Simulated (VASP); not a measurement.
# TiB (R3m) in VASP: further runs

Runs on TiB. Level: r2SCAN. Tasks: single point.

Everything below comes from runs of VASP 6.6.1. Logs are shortened: lines on timing, memory, paths and dates and some standing lists are left out, and cuts for length are marked.

**1. The cell of the first run**

Symmetry: R3m, No. 160, trigonal system. The conventional cell has a = 2.971 Å, b = 2.971 Å, c = 7.278 Å, α = 90.00°, β = 90.00°, γ = 120.00°. Ti (site symmetry 3m) has 4 B at 1.67 to 1.87 Å within 2.2 Å. Within 2.2 Å of B (site symmetry 3m) lie 4 Ti at 1.67 to 1.87 Å.

**2. Single point, r2SCAN**

Input file POSCAR:

```
TiB
1.0
    0.0000000000      2.1010000000      2.1010000000
    2.1010000000      0.0000000000      2.1010000000
    2.1010000000      2.1010000000      0.0000000000
Ti B
1 1
Direct
    0.6881704852      0.7706098383      0.7706098383
    0.0000000000      0.0000000000      0.0000000000
```

Input file INCAR.step1:

```
SYSTEM = TiB
PREC = Accurate
ENCUT = 550
ISMEAR = 0
SIGMA = 0.15
LREAL = .False.
LASPH = .True.
NELM = 120
NBANDS = 14
GGA = PE
ALGO = Normal
EDIFF = 1E-5
LWAVE = .True.
LCHARG = .False.
GGA_COMPAT = .False.
```

Input file INCAR.step2:

```
SYSTEM = TiB
PREC = Accurate
ENCUT = 550
EDIFF = 1E-6
ISMEAR = 0
SIGMA = 0.15
LREAL = .False.
LASPH = .True.
NELM = 120
ALGO = Normal
ISIF = 2
LWAVE = .False.
LCHARG = .False.
METAGGA = R2SCAN
LMIXTAU = .True.
NBANDS = 14
ISTART = 1
GGA_COMPAT = .False.
```

Input file KPOINTS:

```
Automatic mesh
0
Gamma
  20 20 20
  0 0 0
```

Potentials or basis: VASP PAW PBE potentials, release 64 (Ti_sv, B).

On the command line:

```
$ cat potpaw_PBE.64/Ti_sv/POTCAR potpaw_PBE.64/B/POTCAR > POTCAR
$ cp INCAR.step1 INCAR
$ mpirun -np 1 vasp_std > vasp.out
$ cp INCAR.step2 INCAR
$ mpirun -np 1 vasp_std > vasp.out
```

OUTCAR:

```text
SYSTEM = TiB
   PREC = Accurate
   ENCUT = 550
   EDIFF = 1E-6
   ISMEAR = 0
   LREAL = .False.
   LASPH = .True.
   NELM = 120
   ISIF = 2
   METAGGA = R2SCAN
   ISTART = 1

 ion  position               nearest neighbor table
   1  0.688  0.771  0.771-   2 1.67   2 1.87   2 1.87   2 1.87
   2  0.000  0.000  0.000-   1 1.67   1 1.87   1 1.87   1 1.87

  LATTYP: Found a face centered cubic cell.
 ALAT       =     4.2020000000

  Lattice vectors:

 A1 = (   0.0000000000,   2.1010000000,   2.1010000000)
 A2 = (   2.1010000000,   0.0000000000,   2.1010000000)
 A3 = (   2.1010000000,   2.1010000000,   0.0000000000)

Analysis of symmetry for initial positions (statically):
=====================================================================
 Subroutine PRICEL returns:
 Original cell was already a primitive cell.

 Routine SETGRP: Setting up the symmetry group for a
 face centered cubic supercell.

 Subroutine GETGRP returns: Found  6 space group operations
 (whereof  6 operations were pure point group operations)
 out of a pool of 48 trial point group operations.

The static configuration has the point symmetry C_3v.

Analysis of symmetry for dynamics (positions and initial velocities):
=====================================================================
 Subroutine PRICEL returns:
 Original cell was already a primitive cell.

 Routine SETGRP: Setting up the symmetry group for a
 face centered cubic supercell.

 Subroutine GETGRP returns: Found  6 space group operations
 (whereof  6 operations were pure point group operations)
 out of a pool of 48 trial point group operations.

The dynamic configuration has the point symmetry C_3v.

 Subroutine INISYM returns: Found  6 space group operations
 (whereof  6 operations are pure point group operations),
 and found     1 'primitive' translations

----------------------------------------------------------------------------------------

                                     Primitive cell

  volume of cell :      18.5485

  direct lattice vectors                    reciprocal lattice vectors
     0.000000000  2.101000000  2.101000000    -0.237981913  0.237981913  0.237981913
     2.101000000  0.000000000  2.101000000     0.237981913 -0.237981913  0.237981913
     2.101000000  2.101000000  0.000000000     0.237981913  0.237981913 -0.237981913

  length of vectors
     2.971262695  2.971262695  2.971262695     0.412196765  0.412196765  0.412196765

  position of ions in fractional coordinates (direct lattice)
     0.688170485  0.770609838  0.770609838
     0.000000000  0.000000000  0.000000000

  ion indices of the primitive-cell ions
   primitive index   ion index
                 1           1
                 2           2

----------------------------------------------------------------------------------------

 KPOINTS: Automatic mesh

Automatic generation of k-mesh.
 Grid dimensions read from file:
 generate k-points for:   20   20   20

 Generating k-lattice:

  Cartesian coordinates                     Fractional coordinates (reciprocal lattice)
    -0.011899096  0.011899096  0.011899096     0.050000000  0.000000000  0.000000000
     0.011899096 -0.011899096  0.011899096     0.000000000  0.050000000  0.000000000
     0.011899096  0.011899096 -0.011899096     0.000000000  0.000000000  0.050000000

  Length of vectors
     0.020609838  0.020609838  0.020609838

  Shift w.r.t. Gamma in fractional coordinates (k-lattice)
     0.000000000  0.000000000  0.000000000

 Subroutine IBZKPT returns following result:
 ===========================================

 Found    781 irreducible k-points:

 Following reciprocal coordinates:
            Coordinates               Weight
  0.000000  0.000000  0.000000      1.000000
  0.050000  0.000000  0.000000      2.000000
  0.000000  0.050000  0.000000      6.000000
  0.100000  0.000000  0.000000      2.000000
  0.000000  0.100000  0.000000      6.000000
  0.150000  0.000000  0.000000      2.000000
[... 16 lines left out ...]
  0.100000  0.050000  0.000000      6.000000
  0.000000  0.100000  0.050000     12.000000
 [... further k-points ...]
   k-points           NKPTS =    781   k-points in BZ     NKDIM =    781   number of bands    NBANDS=     14
   number of dos      NEDOS =    301   number of ions     NIONS =      2
   total plane-waves  NPLWV =  13824
   dimension x,y,z NGX =    24 NGY =   24 NGZ =   24
   dimension x,y,z NGXF=    48 NGYF=   48 NGZF=   48
   ions per type =               1   1
   NGX,Y,Z   is equivalent  to a cutoff of  13.43, 13.43, 13.43 a.u.
   NGXF,Y,Z  is equivalent  to a cutoff of  26.86, 26.86, 26.86 a.u.
 SYSTEM =  TiB
   PREC   = accura    normal or accurate (medium, high low for compatibility)
   ISTART =      1    job   : 0-new  1-cont  2-samecut
   ICHARG =      0    charge: 1-file 2-atom 10-const
   ISPIN  =      1    spin polarized calculation?
   LNONCOLLINEAR =      F non collinear calculations
   LSORBIT =      F    spin-orbit coupling
   LASPH  =      T    aspherical Exc in radial PAW
   ENCUT  =  550.0 eV  40.42 Ry    6.36 a.u.   5.68  5.68  5.68*2*pi/ulx,y,z
   NELM   =    120;   NELMIN=  2; NELMDL=  0     # of ELM steps
   EDIFF  = 0.1E-05   stopping-criterion for ELM
   LREAL  =      F    real-space projection
   EDIFFG = 0.1E-04   stopping-criterion for IOM
   NSW    =      0    number of steps for IOM
   IBRION =     -1    ionic relax: 0-MD 1-quasi-New 2-CG
   NFREE  =      0    steps in history (QN), initial steepest desc. (CG)
   ISIF   =      2    stress and relaxation
   ISYM   =      2    0-nonsym 1-usesym 2-fastsym
   POTIM  = 0.5000    time-step for ionic-motion
   TEBEG  =    0.0;   TEEND  =   0.0 temperature during run
   PSTRESS=    0.0 pullay stress
   NELECT =      15.0000    total number of electrons
   NUPDOWN=      -1.0000    fix difference up-down
   EMIN   =  10.00;   EMAX   =-10.00  energy-range for DOS
   EFERMI =   0.00;   METHOD = LEGACY
   ISMEAR =     0;   SIGMA  =   0.15  broadening in eV -4-tet -1-fermi 0-gaus
   EFERMI_NEDOS =   21; number of points for ismear=-14 and -15
   IALGO  =     38    algorithm
   IMIX   =      4    mixing-type and parameters
     AMIX     =   0.40;   BMIX     =  1.00
     AMIX_MAG =   1.60;   BMIX_MAG =  1.00
  volume/ion in A,a.u.               =       9.27        62.59
  Fermi-wavevector in a.u.,A,eV,Ry     =   1.525232  2.882270 31.651671  2.326332
  Thomas-Fermi vector in A             =   2.633430
   LORBIT       =      0    0 simple, 1 ext, 2 COOP (PROOUT), +10 PAW based schemes
   METAGGA = R2SCAN    functional components
   LHFCALC =     F    Hartree Fock is set to
   AEXX    =    0.0000 exact exchange contribution
   IVDW    =     0    specifies the selected vdW correction
   LEPSILON=     F    determine dielectric tensor
   LRPA    =     F    only Hartree local field effects (RPA)
 non-spin polarized calculation
 Gauss-broadening in eV      SIGMA  =   0.15
  energy-cutoff  :      550.00
  volume of cell :       18.55
 maximum number of plane-waves:       560
   NGX = 11   NGY = 11   NGZ = 11

 number of electron      14.9999998 magnetization

 Free energy of the ion-electron system (eV)
  ---------------------------------------------------
  ext. energy  EPLUGINS =         0.00000000
  ---------------------------------------------------
  free energy    TOTEN  =       -15.46856948 eV

  energy without entropy =      -15.45714069  energy(sigma->0) =      -15.46285508

 E-fermi :   9.3704     XC(G=0): -13.6692

 val. band max:        9.3684954023   @ k =   0.3000   0.0500   0.4000
 cond. band min:       9.3784512329   @ k =   0.0500  -0.4000   0.2500
 fundamental gap:      0.0099558306
 Fermi energy:         9.3703606919

 k-point     1 :       0.0000    0.0000    0.0000
  band No.  band energies     occupation
      1     -47.7675      2.00000
      2     -23.0506      2.00000
      3     -22.7433      2.00000
      4     -22.7433      2.00000
      5      -0.1973      2.00000
      6       7.0879      2.00000
      7       7.3598      2.00000
      8       7.3598      2.00000
      9      12.9349      0.00000
     10      12.9349      0.00000
     11      21.4834      0.00000
     12      22.0369      0.00000
     13      22.0369      0.00000
     14      25.2290      0.00000

 k-point     2 :       0.0500    0.0000    0.0000
  band No.  band energies     occupation
      1     -47.7645      2.00000
      2     -23.0722      2.00000
      3     -22.7467      2.00000
      4     -22.7466      2.00000
      5      -0.1198      2.00000
      6       7.0676      2.00000
      7       7.4064      2.00000
      8       7.4064      2.00000
      9      12.8875      0.00000
     10      12.8875      0.00000
     11      21.4329      0.00000
     12      22.0632      0.00000
     13      22.0632      0.00000
     14      25.1089      0.00000

 k-point     3 :       0.0000    0.0500    0.0000
  band No.  band energies     occupation
      1     -47.7646      2.00000
      2     -23.0559      2.00000
      3     -22.7622      2.00000
      4     -22.7459      2.00000
      5      -0.1249      2.00000
      6       7.1019      2.00000
      7       7.3488      2.00000
      8       7.3779      2.00000
      9      12.9022      0.00000
     10      12.9102      0.00000
     11      21.5674      0.00000
     12      21.9368      0.00000
     13      22.0881      0.00000
     14      25.1910      0.00000
[... 324 lines left out ...]
 k-point    23 :       0.1000    0.0500    0.0000
  band No.  band energies     occupation
      1     -47.7568      2.00000
      2     -23.1127      2.00000
      3     -22.7631      2.00000
      4     -22.7618      2.00000
      5       0.0783      2.00000
      6       7.0185      2.00000
      7       7.4622      2.00000
      8       7.5427      2.00000
      9      12.6394      0.00000
     10      12.9367      0.00000
     11      21.3956      0.00000
     12      21.9226      0.00000
     13      22.1903      0.00000
     14      24.9231      0.00000

 k-point    24 :       0.0000    0.1000    0.0500
  band No.  band energies     occupation
      1     -47.7568      2.00000
      2     -23.0813      2.00000
      3     -22.7967      2.00000
      4     -22.7566      2.00000
      5       0.0683      2.00000
      6       7.0546      2.00000
      7       7.3891      2.00000
      8       7.4772      2.00000
      9      12.6736      0.00000
     10      12.9748      0.00000
     11      21.5701      0.00000
     12      21.8755      0.00000
     13      22.1719      0.00000
     14      25.0357      0.00000

 [... further k-points ...]

------------------------ aborting loop because EDIFF is reached ----------------------------------------

  FORCE on cell =-STRESS in cart. coord.  units (eV):
  Direction    XX          YY          ZZ          XY          YZ          ZX
  --------------------------------------------------------------------------------------
  -------------------------------------------------------------------------------------
  Total       14.2865934     14.2865934     14.2865934     -2.9877990      2.9877990     -2.9877990
  in kB     1234.0453363   1234.0453363   1234.0453363   -258.0796793    258.0796793   -258.0796793
  external PRESSURE =    1234.0453363 kB  Pullay stress =       0.0000000 kB

 VOLUME and BASIS-vectors are now :
 -----------------------------------------------------------------------------
  energy-cutoff  :      550.00
  volume of cell :       18.55
      direct lattice vectors                 reciprocal lattice vectors
     0.000000000  2.101000000  2.101000000    -0.237981913  0.237981913  0.237981913
     2.101000000  0.000000000  2.101000000     0.237981913 -0.237981913  0.237981913
     2.101000000  2.101000000  0.000000000     0.237981913  0.237981913 -0.237981913

 POSITION                                       TOTAL-FORCE (eV/Angst)
 -----------------------------------------------------------------------------------
      3.23810      3.06490      3.06490        -2.544213      2.544213      2.544213
      0.00000      0.00000      0.00000         2.544213     -2.544213     -2.544213
 -----------------------------------------------------------------------------------
    total drift:                               -0.000189      0.000190      0.000190

  FREE ENERGIE OF THE ION-ELECTRON SYSTEM (eV)
  ---------------------------------------------------
  free  energy   TOTEN  =       -15.4685694786 eV

  energy  without entropy=      -15.4571406858  energy(sigma->0) =      -15.46285508
```

It took 20 min on 1 thread of Oxide Virtual Turin-like, shared host; peak memory 0.31 GiB.

What came out:

- Free energy: -15.4686 eV
- Pressure: 123.4 GPa
- Largest force: 4.407 eV/Å
- Band gap on the k mesh: zero (an odd number of electrons rules out a gap without spin polarisation)

Forces in eV/Å, atoms in the order of the input:
```
Ti  -2.544  2.544  2.544
B    2.544 -2.544 -2.544
```

Stress tensor (GPa, compression positive):
```
123.40 -25.81 -25.81
-25.81 123.40  25.81
-25.81  25.81 123.40
```

Caveat: the cell differs from its parent crystal (all Ti atoms moved +0.150 Å, as atom 1 towards its neighbour atom 2 (B) at 1.820 Å); the cell stands under pressure; the PAW data sets were made with another functional, which shifts forces and pressure a little; an odd number of electrons without spin polarisation forces a metal; a magnetic or distorted state may lie lower.

**3. Single point, r2SCAN**

POSCAR, as its differences from that of step 2:

```diff
@@ -8,3 +8,3 @@
 Direct
-    0.6881704852      0.7706098383      0.7706098383
+    0.7912196765      0.7362601078      0.7362601078
     0.0000000000      0.0000000000      0.0000000000
```

Input file INCAR.step1:

```
ALGO = Normal
EDIFF = 1E-5
ENCUT = 550
GGA = PE
GGA_COMPAT = False
ISMEAR = 0
LASPH = True
LCHARG = False
LREAL = False
LWAVE = True
NBANDS = 14
NELM = 120
PREC = Accurate
SIGMA = 0.15
```

Input file INCAR.step2:

```
ALGO = Normal
EDIFF = 1E-6
ENCUT = 550
GGA_COMPAT = False
ISIF = 2
ISMEAR = 0
ISTART = 1
LASPH = True
LCHARG = False
LMIXTAU = True
LREAL = False
LWAVE = False
METAGGA = R2SCAN
NBANDS = 14
NELM = 120
PREC = Accurate
SIGMA = 0.15
```

Input file KPOINTS:

```
k-points
0
Gamma
  20 20 20
```

Potentials or basis: VASP PAW PBE potentials, release 64 (Ti_sv, B).

On the command line:

```
$ cat potpaw_PBE.64/Ti_sv/POTCAR potpaw_PBE.64/B/POTCAR > POTCAR
$ cp INCAR.step1 INCAR
$ mpirun -np 1 vasp_std > vasp.out
$ cp INCAR.step2 INCAR
$ mpirun -np 1 vasp_std > vasp.out
```

Wall time 15 min (1 thread of Oxide Virtual Turin-like, shared host); peak memory 0.31 GiB.

It converged, with:

- Free energy: -15.6782 eV
- Pressure: 122.5 GPa
- Largest force: 1.689 eV/Å
- Band gap on the k mesh: zero (an odd number of electrons rules out a gap without spin polarisation)

Forces on the atoms (eV/Å):
```
Ti   0.975 -0.975 -0.975
B   -0.975  0.975  0.975
```

Stress tensor (GPa, compression positive):
```
122.50  15.45  15.45
 15.45 122.50 -15.45
 15.45 -15.45 122.50
```

Levels at points of the mesh, in eV from the Fermi level:
```tsv
k point	band 5	band 6	band 7	band 8	band 9	band 10	band 11	band 12
(0.00, 0.00, 0.00)	-9.57	-2.23	-2.23	-1.84	3.59	3.59	11.59	13.53
(0.50, 0.00, 0.00)	-6.25	-2.89	-1.71	-1.71	4.54	4.54	6.95	11.51
(0.00, 0.50, 0.00)	-6.06	-2.61	-1.43	-0.92	4.25	4.61	6.04	10.02
(0.50, 0.50, 0.00)	-5.06	-4.66	1.04	1.76	2.14	5.14	6.17	6.63
```

Caveat: the cell differs from its parent crystal (all Ti atoms moved -0.100 Å, as atom 1 towards its neighbour atom 2 (B) at 1.820 Å); the cell stands under pressure; the PAW data sets were made with another functional, which shifts forces and pressure a little; an odd number of electrons without spin polarisation forces a metal; a magnetic or distorted state may lie lower.
